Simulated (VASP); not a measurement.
Set up this calculation in VASP 6.6.1, as the native input.

```
Task                   : single point
Functional             : PBE
Dispersion             : D3(BJ)
Potentials or basis    : VASP PAW PBE potentials, release 64 (C)
Cutoff                 : 520 eV
k mesh                 : 16 × 16 × 16
Occupations            : gaussian, width 0.03 eV
Spin                   : no spin polarisation
Dipole correction      : no
Further INCAR settings : ALGO = Normal; EDIFF = 1e-06; NBANDS = 11
```

The structure of C lies in POSCAR:

```
C
1.0
    0.0000000000      2.1621849493      3.4425960629
    1.2490042705      0.0000000000      3.4425960629
    1.2490042705      2.1621849493      0.0000000000
C
2
Direct
    0.1315530015      0.8684469985      0.1315530015
    0.8684469985      0.1315530015      0.8684469985
```

This cell differs from its parent crystal: atoms shifted along a free coordinate.

One way to write it, as run:

INCAR

```
PREC = Accurate
ENCUT = 520
EDIFF = 1E-6
ISMEAR = 0
SIGMA = 0.03
LREAL = F
LASPH = T
NELM = 80
ALGO = Normal
ISIF = 2
LWAVE = F
LCHARG = T
GGA = PE
IVDW = 12
LELF = T
LVHAR = T
NBANDS = 11
```

KPOINTS

```
Automatic mesh
0
Gamma
  16 16 16
```

Potentials or basis: VASP PAW PBE potentials, release 64 (C).

The run is started by

```sh
$ cat potpaw_PBE.64/C/POTCAR > POTCAR
$ mpirun -np 1 vasp_std > vasp.out
```

It gave:

- Pressure: 40.8 GPa
- Largest force: 23.538 eV/Å
- Band gap on the k mesh: zero (bands 4 and 5 overlap by 2.28 eV)
- Dispersion energy per atom: -0.152 eV

Caveat: the cell differs from its parent crystal (atoms shifted along a free coordinate); the stress differs along the axes, from -6 to 130 GPa; forces of over 1 eV/Å act on the atoms, so gaps and moduli don't describe the material at rest.

Run time: 64 s on 1 thread of Intel(R) Xeon(R) 6975P-C (Granite Rapids) (shared host), peak memory 0.23 GiB.
